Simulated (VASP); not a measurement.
A run of VASP 6.6.1:

The input INCAR:

```
SYSTEM = HfS2
PREC = Accurate
ENCUT = 400
EDIFF = 1E-6
ISMEAR = 0
SIGMA = 0.02
LREAL = .FALSE.
LASPH = .TRUE.
NELM = 120
ALGO = Normal
ISIF = 2
LWAVE = .FALSE.
LCHARG = .TRUE.
LDIPOL = .TRUE.
IDIPOL = 3
DIPOL = 0.5 0.5 0.500
GGA = PE
IVDW = 12
LELF = .TRUE.
LVHAR = .TRUE.
LVACPOTAV = .TRUE.
NBANDS = 18
GGA_COMPAT = .FALSE.
NELMDL = -8
```

The input KPOINTS:

```
Automatic mesh
0
G
  9 9 1
  0 0 0
```

Contents of POSCAR:

```
HfS2
1.0
    3.7630000000      0.0000000000      0.0000000000
   -1.8815000000      3.2588535944      0.0000000000
    0.0000000000      0.0000000000     32.0000000000
Hf S
1 2
Direct
    0.0000000000      0.0000000000      0.5000000000
    0.3333333333      0.6666666667      0.5490312500
    0.6666666667      0.3333333333      0.4509687500
```

Potentials or basis: VASP PAW PBE potentials, release 64 (Hf_pv, S).

Run with:

```sh
$ cat potpaw_PBE.64/Hf_pv/POTCAR potpaw_PBE.64/S/POTCAR > POTCAR
$ mpirun -np 1 vasp_std > vasp.out
```

Hardware: 1 thread of Intel Xeon 8481C, on a shared host.

Problem. How long does it take, and how much memory?

Solution. It took 4.7 min on 1 thread of Intel Xeon 8481C (shared host), peak memory 0.41 GiB. Counts: scf iterations 26, k points 12.
